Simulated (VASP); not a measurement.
Set up this calculation in VASP 6.6.1, as the native input.

| Item | Value |
| --- | --- |
| Task | single point |
| Functional | PBEsol |
| Potentials or basis | VASP PAW PBE potentials, release 64 (Os_sv_GW) |
| Cutoff | 560 eV |
| k mesh | 12 × 12 × 17 |
| Occupations | gaussian, width 0.1 eV |
| Spin | no spin polarisation |
| Dipole correction | no |
| Further INCAR settings | ALGO = Normal; EDIFF = 1e-06; NBANDS = 14; ISYM = 0 |

The structure of Os lies in POSCAR:

```
Os
1.0
    2.8679136055      0.0000000000      0.0000000000
   -1.4339568027      2.4836860382      0.0000000000
    1.4339568027      0.8278953461      2.0528729578
Os
1
Direct
    0.0000000000      0.0000000000      0.0000000000
```

One way to write it, as run:

INCAR

```
SYSTEM = Os
ALGO     = Normal         ! electronic algorithm
EDIFF    = 1E-6           ! SCF threshold, eV
ENCUT    = 560            ! plane-wave cutoff, eV
GGA      = PS             ! functional
GGA_COMPAT= .FALSE.      
ISIF     = 2              ! what is computed and relaxed
ISMEAR   = 0              ! smearing method
ISYM     = 0            
LASPH    = .TRUE.         ! aspherical terms in the spheres
LCHARG   = .FALSE.        ! write CHGCAR
LREAL    = .FALSE.        ! projectors in reciprocal space
LWAVE    = .FALSE.        ! write WAVECAR
NBANDS   = 14             ! bands
NELM     = 120            ! most SCF steps
PREC     = Accurate       ! precision mode
SIGMA    = 0.1            ! smearing width, eV
```

KPOINTS

```
k-points
0
G
  12 12 17
  0 0 0
```

Potentials or basis: VASP PAW PBE potentials, release 64 (Os_sv_GW).

Launch:

```bash
$ cat potpaw_PBE.64/Os_sv_GW/POTCAR > POTCAR
$ mpirun -np 1 vasp_std > vasp.out
```

Results of the run:

| Property | Result |
| --- | --- |
| Pressure | -11.4 GPa |
| Band gap on the k mesh | zero (bands 8 and 9 overlap by 4.03 eV) |

Caveat: the stress differs along the axes, from -34 to 35 GPa; the PAW data sets were made with another functional, which shifts forces and pressure a little; spin-orbit coupling is left out, which moves the levels of the heavy elements.

It took 5.1 min on 1 thread of AMD EPYC 7R43 64-Core Processor (Zen 3), with other jobs on the host, peak memory 0.35 GiB.
